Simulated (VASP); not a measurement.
# PbS5 (F-43m) in VASP: a series of runs

PbS5 is run at these levels: PBE; tasks: single point.

All numbers are computed with VASP 6.6.1; they aren't measurements. Logs are shortened: lines on timing, memory, paths and dates and some standing lists are left out, and cuts for length are marked.

**1. The cell of the first run**

It takes space group F-43m (No. 216, cubic). Conventional cell: a = 9.644 Å, b = 9.644 Å, c = 9.644 Å, α = 90.00°, β = 90.00°, γ = 90.00°. Pb (site symmetry -43m) has 4 S at 2.65 Å within 3.5 Å. Within 3.3 Å of S (site symmetry 3m) lie 3 S at 2.50 Å and 1 Pb at 2.65 Å. S (site symmetry -43m) has 12 S at 4.13 Å and 4 Pb at 4.18 Å within 5.4 Å.

The cell was generated, and may not be a known phase.

**2. Single point, PBE**

Contents of INCAR:

```
ALGO = Normal
EDIFF = 1E-6
ENCUT = 520
GGA = PE
ISIF = 2
ISMEAR = 0
LASPH = True
LCHARG = True
LELF = True
LREAL = False
LVHAR = True
LWAVE = False
NBANDS = 31
NELM = 60
PREC = Accurate
SIGMA = 0.1
```

Contents of KPOINTS:

```
k-points
0
Gamma
  4 4 4
```

Contents of POSCAR:

```
PbS5
1.0
    0.0000000000      4.8218139412      4.8218139412
    4.8218139412      0.0000000000      4.8218139412
    4.8218139412      4.8218139412      0.0000000000
Pb S
1 5
Direct
    0.5000000000      0.5000000000      0.5000000000
    0.3416335949      0.3416335949      0.3416335949
    0.3416335949      0.3416335949      0.9750992152
    0.3416335949      0.9750992152      0.3416335949
    0.9750992152      0.3416335949      0.3416335949
    0.7500000000      0.7500000000      0.7500000000
```

Potentials or basis: VASP PAW PBE potentials, release 64 (Pb_d, S).

Run with:

```bash
cat potpaw_PBE.64/Pb_d/POTCAR potpaw_PBE.64/S/POTCAR > POTCAR
mpirun -np 1 vasp_std > vasp.out
```

OUTCAR:

```text
EDIFF = 1E-6
   ENCUT = 520
   GGA = PE
   ISIF = 2
   ISMEAR = 0
   LASPH = True
   LREAL = False
   NELM = 60
   PREC = Accurate

 ion  position               nearest neighbor table
   1  0.500  0.500  0.500-   3 2.65   4 2.65   5 2.65   2 2.65
   2  0.342  0.342  0.342-   3 2.50   4 2.50   5 2.50   1 2.65
   3  0.342  0.342  0.975-   2 2.50   4 2.50   5 2.50   1 2.65
   4  0.342  0.975  0.342-   2 2.50   3 2.50   5 2.50   1 2.65
   5  0.975  0.342  0.342-   2 2.50   3 2.50   4 2.50   1 2.65
   6  0.750  0.750  0.750-

  LATTYP: Found a face centered cubic cell.
 ALAT       =     9.6436278824

  Lattice vectors:

 A1 = (   0.0000000000,   4.8218139412,   4.8218139412)
 A2 = (   4.8218139412,   0.0000000000,   4.8218139412)
 A3 = (   4.8218139412,   4.8218139412,   0.0000000000)

Analysis of symmetry for initial positions (statically):
=====================================================================
 Subroutine PRICEL returns:
 Original cell was already a primitive cell.

 Routine SETGRP: Setting up the symmetry group for a
 face centered cubic supercell.

 Subroutine GETGRP returns: Found 24 space group operations
 (whereof 24 operations were pure point group operations)
 out of a pool of 48 trial point group operations.

The static configuration has the point symmetry T_d .

Analysis of symmetry for dynamics (positions and initial velocities):
=====================================================================
 Subroutine PRICEL returns:
 Original cell was already a primitive cell.

 Routine SETGRP: Setting up the symmetry group for a
 face centered cubic supercell.

 Subroutine GETGRP returns: Found 24 space group operations
 (whereof 24 operations were pure point group operations)
 out of a pool of 48 trial point group operations.

The dynamic configuration has the point symmetry T_d .

 Subroutine INISYM returns: Found 24 space group operations
 (whereof 24 operations are pure point group operations),
 and found     1 'primitive' translations

----------------------------------------------------------------------------------------

                                     Primitive cell

  volume of cell :     224.2133

  direct lattice vectors                    reciprocal lattice vectors
     0.000000000  4.821813941  4.821813941    -0.103695415  0.103695415  0.103695415
     4.821813941  0.000000000  4.821813941     0.103695415 -0.103695415  0.103695415
     4.821813941  4.821813941  0.000000000     0.103695415  0.103695415 -0.103695415

  length of vectors
     6.819074671  6.819074671  6.819074671     0.179605728  0.179605728  0.179605728

  position of ions in fractional coordinates (direct lattice)
     0.500000000  0.500000000  0.500000000
     0.341633595  0.341633595  0.341633595
     0.341633595  0.341633595  0.975099215
     0.341633595  0.975099215  0.341633595
     0.975099215  0.341633595  0.341633595
     0.750000000  0.750000000  0.750000000

  ion indices of the primitive-cell ions
   primitive index   ion index
                 1           1
                 2           2
                 3           3
                 4           4
                 5           5
                 6           6

----------------------------------------------------------------------------------------

 KPOINTS: k-points

Automatic generation of k-mesh.
 Grid dimensions read from file:
 generate k-points for:    4    4    4

 Generating k-lattice:

  Cartesian coordinates                     Fractional coordinates (reciprocal lattice)
    -0.025923854  0.025923854  0.025923854     0.250000000  0.000000000  0.000000000
     0.025923854 -0.025923854  0.025923854     0.000000000  0.250000000  0.000000000
     0.025923854  0.025923854 -0.025923854     0.000000000  0.000000000  0.250000000

  Length of vectors
     0.044901432  0.044901432  0.044901432

  Shift w.r.t. Gamma in fractional coordinates (k-lattice)
     0.000000000  0.000000000  0.000000000

 Subroutine IBZKPT returns following result:
 ===========================================

 Found      8 irreducible k-points:

 Following reciprocal coordinates:
            Coordinates               Weight
  0.000000  0.000000  0.000000      1.000000
  0.250000  0.000000  0.000000      8.000000
  0.500000  0.000000  0.000000      4.000000
  0.250000  0.250000  0.000000      6.000000
  0.500000  0.250000  0.000000     24.000000
 -0.250000  0.250000  0.000000     12.000000
  0.500000  0.500000  0.000000      3.000000
 -0.250000  0.500000  0.250000      6.000000
   k-points           NKPTS =      8   k-points in BZ     NKDIM =      8   number of bands    NBANDS=     31
   number of dos      NEDOS =    301   number of ions     NIONS =      6
   total plane-waves  NPLWV = 157464
   dimension x,y,z NGX =    54 NGY =   54 NGZ =   54
   dimension x,y,z NGXF=   108 NGYF=  108 NGZF=  108
   ions per type =               1   5
   NGX,Y,Z   is equivalent  to a cutoff of  13.16, 13.16, 13.16 a.u.
   NGXF,Y,Z  is equivalent  to a cutoff of  26.33, 26.33, 26.33 a.u.
 SYSTEM =  unknown system
   PREC   = accura    normal or accurate (medium, high low for compatibility)
   ISTART =      0    job   : 0-new  1-cont  2-samecut
   ICHARG =      2    charge: 1-file 2-atom 10-const
   ISPIN  =      1    spin polarized calculation?
   LNONCOLLINEAR =      F non collinear calculations
   LSORBIT =      F    spin-orbit coupling
   LASPH  =      T    aspherical Exc in radial PAW
   ENCUT  =  520.0 eV  38.22 Ry    6.18 a.u.  12.68 12.68 12.68*2*pi/ulx,y,z
   NELM   =     60;   NELMIN=  2; NELMDL= -5     # of ELM steps
   EDIFF  = 0.1E-05   stopping-criterion for ELM
   LREAL  =      F    real-space projection
   EDIFFG = 0.1E-04   stopping-criterion for IOM
   NSW    =      0    number of steps for IOM
   IBRION =     -1    ionic relax: 0-MD 1-quasi-New 2-CG
   NFREE  =      0    steps in history (QN), initial steepest desc. (CG)
   ISIF   =      2    stress and relaxation
   ISYM   =      2    0-nonsym 1-usesym 2-fastsym
   POTIM  = 0.5000    time-step for ionic-motion
   TEBEG  =    0.0;   TEEND  =   0.0 temperature during run
   PSTRESS=    0.0 pullay stress
   NELECT =      44.0000    total number of electrons
   NUPDOWN=      -1.0000    fix difference up-down
   EMIN   =  10.00;   EMAX   =-10.00  energy-range for DOS
   EFERMI =   0.00;   METHOD = LEGACY
   ISMEAR =     0;   SIGMA  =   0.10  broadening in eV -4-tet -1-fermi 0-gaus
   EFERMI_NEDOS =   21; number of points for ismear=-14 and -15
   IALGO  =     38    algorithm
   IMIX   =      4    mixing-type and parameters
     AMIX     =   0.40;   BMIX     =  1.00
     AMIX_MAG =   1.60;   BMIX_MAG =  1.00
  volume/ion in A,a.u.               =      37.37       252.18
  Fermi-wavevector in a.u.,A,eV,Ry     =   0.951346  1.797784 12.314085  0.905060
  Thomas-Fermi vector in A             =   2.079808
   LORBIT       =      0    0 simple, 1 ext, 2 COOP (PROOUT), +10 PAW based schemes
   GGA     = PE    functional components
   LHFCALC =     F    Hartree Fock is set to
   AEXX    =    0.0000 exact exchange contribution
   IVDW    =     0    specifies the selected vdW correction
   LEPSILON=     F    determine dielectric tensor
   LRPA    =     F    only Hartree local field effects (RPA)
 non-spin polarized calculation
 Gauss-broadening in eV      SIGMA  =   0.10
  energy-cutoff  :      520.00
  volume of cell :      224.21
 maximum number of plane-waves:      6065
 NGX is ok and might be reduce to    54

 number of electron      44.0000005 magnetization

 Free energy of the ion-electron system (eV)
  ---------------------------------------------------
  ext. energy  EPLUGINS =         0.00000000
  ---------------------------------------------------
  free energy    TOTEN  =       -16.83803037 eV

  energy without entropy =      -16.74150007  energy(sigma->0) =      -16.78976522

 E-fermi :   0.4136     XC(G=0):  -7.0261

 val. band max:        0.4101207562   @ k =  -0.2500   0.5000   0.2500
 cond. band min:       0.4516694531   @ k =   0.2500   0.2500   0.0000
 fundamental gap:      0.0415486969
 Fermi energy:         0.4135968521

 k-point     1 :       0.0000    0.0000    0.0000
  band No.  band energies     occupation
      1     -16.3420      2.00000
      2     -16.3420      2.00000
      3     -16.3420      2.00000
      4     -16.2104      2.00000
      5     -16.2104      2.00000
      6     -14.9643      2.00000
[... 23 lines left out ...]
     30       4.9586      0.00000
     31       7.5034      0.00000

 k-point     2 :       0.2500    0.0000    0.0000
  band No.  band energies     occupation
      1     -16.3568      2.00000
      2     -16.3416      2.00000
      3     -16.3416      2.00000
      4     -16.2104      2.00000
      5     -16.2104      2.00000
      6     -14.8884      2.00000
[... 23 lines left out ...]
     30       5.4754      0.00000
     31       7.0947      0.00000

 k-point     3 :       0.5000    0.0000    0.0000
  band No.  band energies     occupation
      1     -16.3709      2.00000
      2     -16.3411      2.00000
      3     -16.3411      2.00000
      4     -16.2103      2.00000
      5     -16.2103      2.00000
      6     -14.8070      2.00000
[... 23 lines left out ...]
     30       6.2643      0.00000
     31       7.0922      0.00000

 k-point     4 :       0.2500    0.2500    0.0000
  band No.  band energies     occupation
      1     -16.3621      2.00000
      2     -16.3411      2.00000
      3     -16.3411      2.00000
      4     -16.2104      2.00000
      5     -16.2103      2.00000
      6     -14.8622      2.00000
[... 23 lines left out ...]
     30       5.6124      0.00000
     31       7.0743      0.00000

 k-point     5 :       0.5000    0.2500    0.0000
  band No.  band energies     occupation
      1     -16.3760      2.00000
      2     -16.3407      2.00000
      3     -16.3406      2.00000
      4     -16.2104      2.00000
      5     -16.2103      2.00000
      6     -14.7791      2.00000
[... 23 lines left out ...]
     30       6.3454      0.00000
     31       7.0520      0.00000

 k-point     6 :      -0.2500    0.2500    0.0000
  band No.  band energies     occupation
      1     -16.3713      2.00000
      2     -16.3411      2.00000
      3     -16.3407      2.00000
      4     -16.2103      2.00000
      5     -16.2103      2.00000
      6     -14.8074      2.00000
[... 23 lines left out ...]
     30       6.0609      0.00000
     31       7.0488      0.00000

 k-point     7 :       0.5000    0.5000    0.0000
  band No.  band energies     occupation
      1     -16.3808      2.00000
      2     -16.3403      2.00000
      3     -16.3403      2.00000
      4     -16.2104      2.00000
      5     -16.2102      2.00000
      6     -14.7502      2.00000
[... 23 lines left out ...]
     30       6.4347      0.00000
     31       6.6839      0.00000

 k-point     8 :      -0.2500    0.5000    0.2500
  band No.  band energies     occupation
      1     -16.3807      2.00000
      2     -16.3404      2.00000
      3     -16.3403      2.00000
      4     -16.2104      2.00000
      5     -16.2102      2.00000
      6     -14.7500      2.00000
[... 23 lines left out ...]
     30       6.8173      0.00000
     31       6.9504      0.00000

------------------------ aborting loop because EDIFF is reached ----------------------------------------

  FORCE on cell =-STRESS in cart. coord.  units (eV):
  Direction    XX          YY          ZZ          XY          YZ          ZX
  --------------------------------------------------------------------------------------
  -------------------------------------------------------------------------------------
  Total       -0.0919319     -0.0919319     -0.0919319      0.0000000      0.0000000     -0.0000000
  in kB       -0.6569248     -0.6569248     -0.6569248      0.0000000      0.0000000     -0.0000000
  external PRESSURE =      -0.6569248 kB  Pullay stress =       0.0000000 kB

 VOLUME and BASIS-vectors are now :
 -----------------------------------------------------------------------------
  energy-cutoff  :      520.00
  volume of cell :      224.21
      direct lattice vectors                 reciprocal lattice vectors
     0.000000000  4.821813941  4.821813941    -0.103695415  0.103695415  0.103695415
     4.821813941  0.000000000  4.821813941     0.103695415 -0.103695415  0.103695415
     4.821813941  4.821813941  0.000000000     0.103695415  0.103695415 -0.103695415

 POSITION                                       TOTAL-FORCE (eV/Angst)
 -----------------------------------------------------------------------------------
      4.82181      4.82181      4.82181        -0.000000      0.000000     -0.000000
      3.29459      3.29459      3.29459        -0.004497     -0.004497     -0.004497
      6.34904      6.34904      3.29459         0.004497      0.004497     -0.004497
      6.34904      3.29459      6.34904         0.004497     -0.004497      0.004497
      3.29459      6.34904      6.34904        -0.004497      0.004497      0.004497
      7.23272      7.23272      7.23272        -0.000000      0.000000      0.000000
 -----------------------------------------------------------------------------------
    total drift:                                0.000001      0.000001      0.000001

  FREE ENERGIE OF THE ION-ELECTRON SYSTEM (eV)
  ---------------------------------------------------
  free  energy   TOTEN  =       -16.8380303692 eV

  energy  without entropy=      -16.7415000656  energy(sigma->0) =      -16.78976522
```

Wall time 65 s (1 thread of Intel Xeon 6975P-C (Granite Rapids), shared host); peak memory 0.4 GiB.

Results:

```yaml
Free_energy: -16.8380 eV
Pressure: -0.1 GPa
Largest_force: 0.008 eV/Å
Band_gap_on_the_k_mesh: zero (bands 22 and 23 overlap by 0.22 eV)
```

Forces in eV/Å, atoms in the order of the input:
```
Pb   0.000  0.000  0.000
S   -0.004 -0.004 -0.004
S    0.004  0.004 -0.004
S    0.004 -0.004  0.004
S   -0.004  0.004  0.004
S    0.000  0.000  0.000
```

Levels at points of the mesh, in eV from the Fermi level:
| k point | band 18 | band 19 | band 20 | band 21 | band 22 | band 23 | band 24 | band 25 | band 26 | band 27 |
| --- | --- | --- | --- | --- | --- | --- | --- | --- | --- | --- |
| (0.00, 0.00, 0.00) | -0.34 | -0.34 | -0.34 | 0.22 | 0.22 | 0.22 | 0.29 | 0.29 | 0.29 | 3.68 |
| (0.50, 0.00, 0.00) | -0.76 | -0.76 | -0.28 | -0.12 | -0.12 | 0.22 | 0.31 | 0.31 | 0.67 | 4.57 |
| (0.50, 0.50, 0.00) | -1.46 | -1.46 | -0.24 | -0.14 | 0.06 | 0.06 | 0.30 | 0.30 | 1.92 | 3.28 |

Caveat: semilocal functionals underestimate gaps, and a narrow one can read as zero; spin-orbit coupling is left out, which moves the levels of the heavy elements.

**3. Single point, PBE**

This run uses another cell than the first one, of 53.64 Å³/atom.

Contents of INCAR:

```
PREC = Accurate
ENCUT = 520
EDIFF = 1E-7
ISMEAR = 0
SIGMA = 0.1
LREAL = False
LASPH = True
NELM = 100
ALGO = Normal
ISIF = 2
LWAVE = False
LCHARG = False
GGA = PE
NBANDS = 31
```

Contents of KPOINTS:

```
regular mesh
0
Gamma
  4 4 4
```

Contents of POSCAR:

```
PbS5
1.0
    0.0000000000      5.4391996700      5.4391996700
    5.4391996700      0.0000000000      5.4391996700
    5.4391996700      5.4391996700      0.0000000000
Pb S
1 5
Direct
    0.5000000000      0.5000000000      0.5000000000
    0.3866994700      0.3866994700      0.3866994700
    0.3866994700      0.3866994700      0.8399016000
    0.3866994700      0.8399016000      0.3866994700
    0.8399016000      0.3866994700      0.3866994700
    0.7500000000      0.7500000000      0.7500000000
```

Potentials or basis: VASP PAW PBE potentials, release 64 (Pb_d, S).

Run with:

```bash
cat potpaw_PBE.64/Pb_d/POTCAR potpaw_PBE.64/S/POTCAR > POTCAR
mpirun -np 1 vasp_std > vasp.out
```

Run time: 2.7 min. Hardware: 1 thread of Intel Xeon 6975P-C (Granite Rapids), shared host; peak memory 0.51 GiB.

The run converged. Its results:

| Property | Result |
| --- | --- |
| Free energy | -9.9445 eV |
| Pressure | 8.9 GPa |
| Largest force | 7.222 eV/Å |
| Band gap on the k mesh | zero (bands 22 and 23 overlap by 0.04 eV) |

Forces in eV/Å, atoms in the order of the input:
```
Pb   0.000  0.000  0.000
S   -4.170 -4.170 -4.170
S    4.170  4.170 -4.170
S    4.170 -4.170  4.170
S   -4.170  4.170  4.170
S    0.000  0.000  0.000
```

Levels at points of the mesh, in eV from the Fermi level:
```tsv
k point	band 18	band 19	band 20	band 21	band 22	band 23	band 24	band 25	band 26	band 27
(0.00, 0.00, 0.00)	-0.24	-0.24	0.02	0.02	0.02	0.19	0.19	0.19	4.43	5.60
(0.50, 0.00, 0.00)	-0.38	-0.38	-0.10	-0.05	-0.05	0.02	0.19	0.19	5.20	6.58
(0.50, 0.50, 0.00)	-0.47	-0.33	-0.21	-0.10	-0.01	-0.01	0.14	0.14	5.70	6.88
```

Caveat: the cell stands under pressure; semilocal functionals underestimate gaps, and a narrow one can read as zero; spin-orbit coupling is left out, which moves the levels of the heavy elements; forces of over 1 eV/Å act on the atoms, so gaps and moduli don't describe the material at rest.

The gap in the log of VASP goes by the Fermi energy; the results here count the filled bands.